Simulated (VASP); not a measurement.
# Fe (I4/mmm) in VASP: notebook

The runs below take Fe through single point, relaxation of cell and atoms, with r2SCAN.

All numbers are computed with VASP 6.6.1; they aren't measurements. Logs are shortened: lines on timing, memory, paths and dates and some standing lists are left out, and cuts for length are marked.

## (1) The cell of the first run

Symmetry: I4/mmm, No. 139, tetragonal system. Conventional cell: a = 2.465 Å, b = 2.465 Å, c = 7.221 Å, α = 90.00°, β = 90.00°, γ = 90.00°. Fe (site symmetry 4mm) has 9 Fe at 2.15 to 2.46 Å within 2.8 Å.

## (2) Single point, r2SCAN

Contents of POSCAR:

```
Fe
1.0
   -1.2324727939      1.2324727939      3.6107022369
    1.2324727939     -1.2324727939      3.6107022369
    1.2324727939      1.2324727939     -3.6107022369
Fe
2
Direct
    0.8513469090      0.8513469090      0.0000000000
    0.1486530910      0.1486530910      0.0000000000
```

Contents of INCAR.step1:

```
PREC     = Accurate       # precision mode
ENCUT    = 520            # plane-wave cutoff, eV
ISMEAR   = 0              # smearing method
SIGMA    = 0.1            # smearing width, eV
LREAL    = F              # projectors in reciprocal space
LASPH    = T              # aspherical terms in the spheres
NELM     = 100            # most SCF steps
NBANDS   = 15             # bands
GGA      = PE             # functional
ALGO     = Normal         # electronic algorithm
EDIFF    = 1E-4           # SCF threshold, eV
LWAVE    = T              # write WAVECAR
LCHARG   = F              # write CHGCAR
```

Contents of INCAR.step2:

```
PREC     = Accurate       # precision mode
ENCUT    = 520            # plane-wave cutoff, eV
EDIFF    = 1E-6           # SCF threshold, eV
ISMEAR   = 0              # smearing method
SIGMA    = 0.1            # smearing width, eV
LREAL    = F              # projectors in reciprocal space
LASPH    = T              # aspherical terms in the spheres
NELM     = 100            # most SCF steps
ALGO     = Normal         # electronic algorithm
ISIF     = 2              # what is computed and relaxed
LWAVE    = F              # write WAVECAR
LCHARG   = T              # write CHGCAR
METAGGA  = R2SCAN         # meta-GGA
LMIXTAU  = T            
LELF     = T              # ELF
LVHAR    = T            
NBANDS   = 15             # bands
ISTART   = 1
```

Contents of KPOINTS:

```
regular mesh
0
Gamma
  10 10 10
```

Potentials or basis: VASP PAW PBE potentials, release 64 (Fe).

On the command line:

```
> cat potpaw_PBE.64/Fe/POTCAR > POTCAR
> cp INCAR.step1 INCAR
> mpirun -np 1 vasp_std > vasp.out
> cp INCAR.step2 INCAR
> mpirun -np 1 vasp_std > vasp.out
```

OUTCAR:

```text
PREC = Accurate
   ENCUT = 520
   EDIFF = 1E-6
   ISMEAR = 0
   LREAL = F
   LASPH = T
   NELM = 100
   ISIF = 2
   METAGGA = R2SCAN
   ISTART = 1

 ion  position               nearest neighbor table
   1  0.851  0.851  0.000-   2 2.15   2 2.28   2 2.28   2 2.28   2 2.28
   2  0.149  0.149  0.000-   1 2.15   1 2.28   1 2.28   1 2.28   1 2.28

  LATTYP: Found a body centered tetragonal cell.
 ALAT       =     2.4649455878
 C/A-ratio  =     2.9296405201

  Lattice vectors:

 A1 = (  -1.2324727939,   1.2324727939,   3.6107022369)
 A2 = (   1.2324727939,  -1.2324727939,   3.6107022369)
 A3 = (   1.2324727939,   1.2324727939,  -3.6107022369)

Analysis of symmetry for initial positions (statically):
=====================================================================
 Subroutine PRICEL returns:
 Original cell was already a primitive cell.

 Routine SETGRP: Setting up the symmetry group for a
 body centered tetragonal supercell.

 Subroutine GETGRP returns: Found 16 space group operations
 (whereof 16 operations were pure point group operations)
 out of a pool of 16 trial point group operations.

The static configuration has the point symmetry D_4h.

Analysis of symmetry for dynamics (positions and initial velocities):
=====================================================================
 Subroutine PRICEL returns:
 Original cell was already a primitive cell.

 Routine SETGRP: Setting up the symmetry group for a
 body centered tetragonal supercell.

 Subroutine GETGRP returns: Found 16 space group operations
 (whereof 16 operations were pure point group operations)
 out of a pool of 16 trial point group operations.

The dynamic configuration has the point symmetry D_4h.

 Subroutine INISYM returns: Found 16 space group operations
 (whereof 16 operations are pure point group operations),
 and found     1 'primitive' translations

----------------------------------------------------------------------------------------

                                     Primitive cell

  volume of cell :      21.9385

  direct lattice vectors                    reciprocal lattice vectors
    -1.232472794  1.232472794  3.610702237     0.000000000  0.405688468  0.138477218
     1.232472794 -1.232472794  3.610702237     0.405688468  0.000000000  0.138477218
     1.232472794  1.232472794 -3.610702237     0.405688468  0.405688468  0.000000000

  length of vectors
     4.009382623  4.009382623  4.009382623     0.428671288  0.428671288  0.573730134

  position of ions in fractional coordinates (direct lattice)
     0.851346909  0.851346909  0.000000000
     0.148653091  0.148653091  0.000000000

  ion indices of the primitive-cell ions
   primitive index   ion index
                 1           1
                 2           2

----------------------------------------------------------------------------------------

 KPOINTS: regular mesh

Automatic generation of k-mesh.
 Grid dimensions read from file:
 generate k-points for:   10   10   10

 Generating k-lattice:

  Cartesian coordinates                     Fractional coordinates (reciprocal lattice)
     0.000000000  0.040568847  0.013847722     0.100000000  0.000000000  0.000000000
     0.040568847  0.000000000  0.013847722     0.000000000  0.100000000  0.000000000
     0.040568847  0.040568847  0.000000000     0.000000000  0.000000000  0.100000000

  Length of vectors
     0.042867129  0.042867129  0.057373013

  Shift w.r.t. Gamma in fractional coordinates (k-lattice)
     0.000000000  0.000000000  0.000000000

 Subroutine IBZKPT returns following result:
 ===========================================

 Found    102 irreducible k-points:

 Following reciprocal coordinates:
            Coordinates               Weight
  0.000000  0.000000  0.000000      1.000000
  0.100000 -0.000000  0.000000      8.000000
  0.200000 -0.000000  0.000000      8.000000
  0.300000 -0.000000  0.000000      8.000000
  0.400000 -0.000000  0.000000      8.000000
  0.500000 -0.000000  0.000000      4.000000
[... 16 lines left out ...]
  0.300000  0.300000  0.000000      8.000000
  0.400000  0.300000  0.000000     16.000000
 [... further k-points ...]
   k-points           NKPTS =    102   k-points in BZ     NKDIM =    102   number of bands    NBANDS=     15
   number of dos      NEDOS =    301   number of ions     NIONS =      2
   total plane-waves  NPLWV =  27000
   dimension x,y,z NGX =    30 NGY =   30 NGZ =   30
   dimension x,y,z NGXF=    60 NGYF=   60 NGZF=   60
   ions per type =               2
   NGX,Y,Z   is equivalent  to a cutoff of  12.44, 12.44, 12.44 a.u.
   NGXF,Y,Z  is equivalent  to a cutoff of  24.88, 24.88, 24.88 a.u.
 SYSTEM =  unknown system
   PREC   = accura    normal or accurate (medium, high low for compatibility)
   ISTART =      1    job   : 0-new  1-cont  2-samecut
   ICHARG =      0    charge: 1-file 2-atom 10-const
   ISPIN  =      1    spin polarized calculation?
   LNONCOLLINEAR =      F non collinear calculations
[... 29 lines left out ...]
   METAGGA = R2SCAN    functional components
   LHFCALC =     F    Hartree Fock is set to
   AEXX    =    0.0000 exact exchange contribution
   IVDW    =     0    specifies the selected vdW correction
   LEPSILON=     F    determine dielectric tensor
   LRPA    =     F    only Hartree local field effects (RPA)
 non-spin polarized calculation
 Gauss-broadening in eV      SIGMA  =   0.10
  energy-cutoff  :      520.00
  volume of cell :       21.94
 maximum number of plane-waves:       609
 NGX is ok and might be reduce to    30
   NGX = 15   NGY = 15   NGZ = 15

 number of electron      15.9999997 magnetization

 Free energy of the ion-electron system (eV)
  ---------------------------------------------------
  ext. energy  EPLUGINS =         0.00000000
  ---------------------------------------------------
  free energy    TOTEN  =       -26.55917414 eV

  energy without entropy =      -26.54909110  energy(sigma->0) =      -26.55413262

 E-fermi :   5.9751     XC(G=0): -14.3370

 val. band max:        5.9691488495   @ k =   0.4000   0.2000   0.1000
 cond. band min:       5.9933407183   @ k =  -0.1000  -0.4000   0.1000
 fundamental gap:      0.0241918689
 Fermi energy:         5.9751081628

 k-point     1 :       0.0000    0.0000    0.0000
  band No.  band energies     occupation
      1      -2.7822      2.00000
      2       1.8216      2.00000
      3       2.0469      2.00000
      4       3.8756      2.00000
      5       3.9377      2.00000
      6       5.0857      2.00000
      7       5.0857      2.00000
      8       5.7286      1.99951
      9       5.8948      1.74395
     10       5.8948      1.74391
     11       7.0854      0.00000
     12       9.6403      0.00000
     13      16.2816      0.00000
     14      26.9318      0.00000
     15      26.9318      0.00000

 k-point     2 :       0.1000   -0.0000    0.0000
  band No.  band energies     occupation
      1      -2.4635      2.00000
      2       1.9497      2.00000
      3       2.1507      2.00000
      4       3.7678      2.00000
      5       4.0606      2.00000
      6       4.9869      2.00000
      7       4.9922      2.00000
      8       5.3877      2.00000
      9       5.5909      2.00000
     10       6.2178      0.00060
     11       7.0410      0.00000
     12      10.1601      0.00000
     13      16.5392      0.00000
     14      23.8826      0.00000
     15      25.0490      0.00000

 k-point     3 :       0.2000   -0.0000    0.0000
  band No.  band energies     occupation
      1      -1.5593      2.00000
      2       2.0552      2.00000
      3       2.6058      2.00000
      4       3.2565      2.00000
      5       4.4562      2.00000
      6       4.7156      2.00000
      7       4.8571      2.00000
      8       5.0393      2.00000
      9       5.4031      2.00000
     10       6.4878      0.00000
     11       6.9769      0.00000
     12      10.9523      0.00000
     13      17.0646      0.00000
     14      20.1350      0.00000
     15      22.2664      0.00000
[... 343 lines left out ...]
 k-point    23 :       0.3000    0.3000    0.0000
  band No.  band energies     occupation
      1       1.7218      2.00000
      2       2.2364      2.00000
      3       2.3821      2.00000
      4       2.5466      2.00000
      5       4.0999      2.00000
      6       4.2365      2.00000
      7       4.9143      2.00000
      8       5.8107      1.97994
      9       6.4606      0.00000
     10       7.0702      0.00000
     11       7.9407      0.00000
     12      11.6681      0.00000
     13      14.9811      0.00000
     14      18.5874      0.00000
     15      22.8399      0.00000

 k-point    24 :       0.4000    0.3000    0.0000
  band No.  band energies     occupation
      1       1.8725      2.00000
      2       2.0509      2.00000
      3       2.2754      2.00000
      4       2.6230      2.00000
      5       4.0045      2.00000
      6       4.6933      2.00000
      7       4.9852      2.00000
      8       6.0109      0.61246
      9       6.9932      0.00000
     10       7.2199      0.00000
     11       9.3941      0.00000
     12      12.2956      0.00000
     13      12.5843      0.00000
     14      19.1330      0.00000
     15      21.3320      0.00000

 [... further k-points ...]
[... 5 lines left out ...]
  --------------------------------------------------------------------------------------
  -------------------------------------------------------------------------------------
  Total        0.0544505      0.0544505     -0.0604680      0.0000000      0.0000000      0.0000000
  in kB        3.9765460      3.9765460     -4.4160062      0.0000000      0.0000000      0.0000000
  external PRESSURE =       1.1790286 kB  Pullay stress =       0.0000000 kB

 VOLUME and BASIS-vectors are now :
 -----------------------------------------------------------------------------
  energy-cutoff  :      520.00
  volume of cell :       21.94
      direct lattice vectors                 reciprocal lattice vectors
    -1.232472794  1.232472794  3.610702237     0.000000000  0.405688468  0.138477218
     1.232472794 -1.232472794  3.610702237     0.405688468  0.000000000  0.138477218
     1.232472794  1.232472794 -3.610702237     0.405688468  0.405688468  0.000000000

 POSITION                                       TOTAL-FORCE (eV/Angst)
 -----------------------------------------------------------------------------------
      0.00000      0.00000      6.14792        -0.000000     -0.000000      0.040742
      0.00000      0.00000      1.07348         0.000000      0.000000     -0.040742
 -----------------------------------------------------------------------------------
    total drift:                               -0.000000     -0.000000      0.000000

  FREE ENERGIE OF THE ION-ELECTRON SYSTEM (eV)
  ---------------------------------------------------
  free  energy   TOTEN  =       -26.5591741365 eV

  energy  without entropy=      -26.5490910985  energy(sigma->0) =      -26.55413262
```

Run time: 2.5 min. Hardware: 1 thread of Intel Xeon Platinum 8375C at 2.90GHz (Ice Lake), shared host; peak memory 0.18 GiB.

What came out:

```yaml
Free_energy: -26.5592 eV
Pressure: 0.1 GPa
Largest_force: 0.041 eV/Å
Band_gap_on_the_k_mesh: zero (band 8 reaches 7.20 eV, above the bottom of band 9 at 5.11 eV)
```

Forces on the atoms (eV/Å):
```
Fe   0.000  0.000  0.041
Fe   0.000  0.000 -0.041
```

Stress tensor (GPa, compression positive):
```
 0.40  0.00  0.00
 0.00  0.40  0.00
 0.00  0.00 -0.44
```

Levels at points of the mesh, in eV from the Fermi level:
```tsv
k point	band 5	band 6	band 7	band 8	band 9	band 10	band 11	band 12
(0.00, 0.00, 0.00)	-2.04	-0.89	-0.89	-0.25	-0.08	-0.08	1.11	3.67
(0.50, 0.00, 0.00)	-1.82	-1.58	-1.13	-0.30	0.53	1.16	2.15	3.89
(0.50, 0.50, 0.00)	-1.90	-1.25	1.04	1.23	1.33	1.42	3.55	8.22
(0.50, 0.50, 0.50)	-1.92	-1.92	-1.45	-0.11	0.96	1.24	1.33	1.33
```

Caveat: the k points lie up to 0.36 Å⁻¹ apart; the PAW data sets were made with another functional, which shifts forces and pressure a little; the run has no spin polarisation.

## (3) Relaxation of cell and atoms, r2SCAN

POSCAR is that of step 2.

Contents of INCAR.step1:

```
PREC     = Accurate       # precision mode
ENCUT    = 600            # plane-wave cutoff, eV
ISMEAR   = 0              # smearing method
SIGMA    = 0.1            # smearing width, eV
LREAL    = False          # projectors in reciprocal space
LASPH    = True           # aspherical terms in the spheres
NELM     = 100            # most SCF steps
GGA      = PE             # functional
ALGO     = Normal         # electronic algorithm
EDIFF    = 1E-4           # SCF threshold, eV
LWAVE    = True           # write WAVECAR
LCHARG   = False          # write CHGCAR
```

Contents of INCAR.step2:

```
PREC     = Accurate       # precision mode
ENCUT    = 600            # plane-wave cutoff, eV
EDIFF    = 1E-6           # SCF threshold, eV
ISMEAR   = 0              # smearing method
SIGMA    = 0.1            # smearing width, eV
LREAL    = False          # projectors in reciprocal space
LASPH    = True           # aspherical terms in the spheres
NELM     = 100            # most SCF steps
ALGO     = Normal         # electronic algorithm
ISIF     = 3              # what is computed and relaxed
LWAVE    = False          # write WAVECAR
LCHARG   = False          # write CHGCAR
METAGGA  = R2SCAN         # meta-GGA
LMIXTAU  = True         
IBRION   = 2              # ionic algorithm
NSW      = 90             # ionic steps
EDIFFG   = -0.04          # ionic threshold
ISTART   = 1
```

KPOINTS is that of step 2.

Potentials or basis: VASP PAW PBE potentials, release 64 (Fe).

On the command line:

```
> cat potpaw_PBE.64/Fe/POTCAR > POTCAR
> cp INCAR.step1 INCAR
> mpirun -np 1 vasp_std > vasp.out
> cp INCAR.step2 INCAR
> mpirun -np 1 vasp_std > vasp.out
```

Wall time 2.4 min (1 thread of Intel Xeon Platinum 8375C at 2.90GHz (Ice Lake), shared host); peak memory 0.2 GiB.

The run converged. Its results:

```yaml
Free_energy: -26.5594 eV
Relaxed_volume: 10.97 Å³/atom
Relaxed_cell: a = 4.004 Å, b = 4.004 Å, c = 4.004 Å, α = 144.11°, β = 144.11°, γ = 51.66°
Space_group_after_relaxing_to_0.05_Å: I4/mmm (No. 139)
Energy_gained_by_relaxing: 0.0 meV/atom
Ionic_steps: 2
Pressure_after_relaxing: -0.1 GPa
Largest_force_after_relaxing: 0.035 eV/Å
Band_gap_on_the_k_mesh: zero (band 8 reaches 7.19 eV, above the bottom of band 9 at 5.12 eV)
```

Forces on the atoms (eV/Å):
```
Fe   0.000  0.000 -0.035
Fe   0.000  0.000  0.035
```

Stress tensor (GPa, compression positive):
```
-0.24  0.00  0.00
 0.00 -0.24  0.00
 0.00  0.00  0.07
```

Final structure:
```yaml
crystal:
  lattice:
    - [-1.23380, 1.23380, 3.60422]
    - [1.23380, -1.23380, 3.60422]
    - [1.23380, 1.23380, -3.60422]
  atoms:
    - { symbol: Fe, position: [0.85162, 0.85162, 0.00000] }
    - { symbol: Fe, position: [0.14838, 0.14838, 0.00000] }
```

Levels at points of the mesh, in eV from the Fermi level:
```csv
k point,band 6,band 7,band 8,band 9,band 10,band 11
"(0.00, 0.00, 0.00)",-0.88,-0.88,-0.26,-0.11,-0.11,1.10
"(0.50, 0.00, 0.00)",-1.59,-1.12,-0.30,0.51,1.16,2.14
"(0.50, 0.50, 0.00)",-1.27,1.05,1.21,1.32,1.42,3.52
"(0.50, 0.50, 0.50)",-1.94,-1.44,-0.11,0.94,1.25,1.33
```

Caveat: the k points lie up to 0.36 Å⁻¹ apart in the final cell; the PAW data sets were made with another functional, which shifts forces and pressure a little; the run has no spin polarisation. Spin polarisation is off, so any magnetic state and its effect on volume and gap are missing.

## (4) Single point, r2SCAN

POSCAR is that of step 3.

Contents of INCAR.step1:

```
PREC = Accurate
ENCUT = 660
ISMEAR = 0
SIGMA = 0.1
LREAL = False
LASPH = True
NELM = 120
NBANDS = 23
GGA = PE
ALGO = Normal
EDIFF = 1E-5
LWAVE = True
LCHARG = False
GGA_COMPAT = False
```

Contents of INCAR.step2:

```
PREC = Accurate
ENCUT = 660
EDIFF = 1E-6
ISMEAR = 0
SIGMA = 0.1
LREAL = False
LASPH = True
NELM = 120
ALGO = Normal
ISIF = 2
LWAVE = False
LCHARG = False
METAGGA = R2SCAN
LMIXTAU = True
NBANDS = 23
ISTART = 1
GGA_COMPAT = False
```

Contents of KPOINTS:

```
Automatic mesh
0
Gamma
  10 10 10
```

Potentials or basis: VASP PAW PBE potentials, release 64 (Fe_sv).

On the command line:

```
> cat potpaw_PBE.64/Fe_sv/POTCAR > POTCAR
> cp INCAR.step1 INCAR
> mpirun -np 1 vasp_std > vasp.out
> cp INCAR.step2 INCAR
> mpirun -np 1 vasp_std > vasp.out
```

Run time: 8 min. Hardware: 1 thread of AMD EPYC 9R14 (Zen 4), shared host; peak memory 0.21 GiB.

Results (log left out):

- Free energy: -26.7706 eV
- Pressure: -2.4 GPa
- Largest force: 0.008 eV/Å
- Band gap on the k mesh: zero (band 16 reaches 13.70 eV, above the bottom of band 17 at 11.59 eV)

Forces in eV/Å, atoms in the order of the input:
```
Fe   0.000  0.000 -0.008
Fe   0.000  0.000  0.008
```

Levels at points of the mesh, in eV from the Fermi level:
```
           k point  band 14  band 15  band 16  band 17  band 18  band 19
(0.00, 0.00, 0.00)    -0.89    -0.89    -0.24    -0.07    -0.07     1.13
(0.50, 0.00, 0.00)    -1.59    -1.14    -0.30     0.54     1.18     2.16
(0.50, 0.50, 0.00)    -1.25     1.06     1.25     1.35     1.44     3.44
(0.50, 0.50, 0.50)    -1.92    -1.45    -0.10     0.97     1.26     1.36
```

Caveat: the k points lie up to 0.36 Å⁻¹ apart; the PAW data sets were made with another functional, which shifts forces and pressure a little; the run has no spin polarisation. Spin polarisation is off, so any magnetic state and its effect on volume and gap are missing.

## (5) The runs side by side

```csv
task,potentials or basis,cell,cutoff (eV),second run,gap on the mesh (eV),pressure (GPa),largest force (eV/Å)
single point,"VASP PAW PBE potentials, release 64 (Fe)",as given,520,-,none,0.1,0.04
relaxation of cell and atoms,"VASP PAW PBE potentials, release 64 (Fe)",relaxed,600,-,none,-0.1,0.04
single point,"VASP PAW PBE potentials, release 64 (Fe_sv)",as given,660,valence_matched,none,-2.4,0.01
```

Alike in all rows: level r2SCAN; no spin polarisation; k mesh 10 × 10 × 10; smearing gaussian 0.1 eV.

Caveats: all runs use coarse meshes; the PAW data sets were made with another functional, which shifts forces and pressure a little; the run has no spin polarisation.

Absolute energies hang on the potentials; compare differences alone.
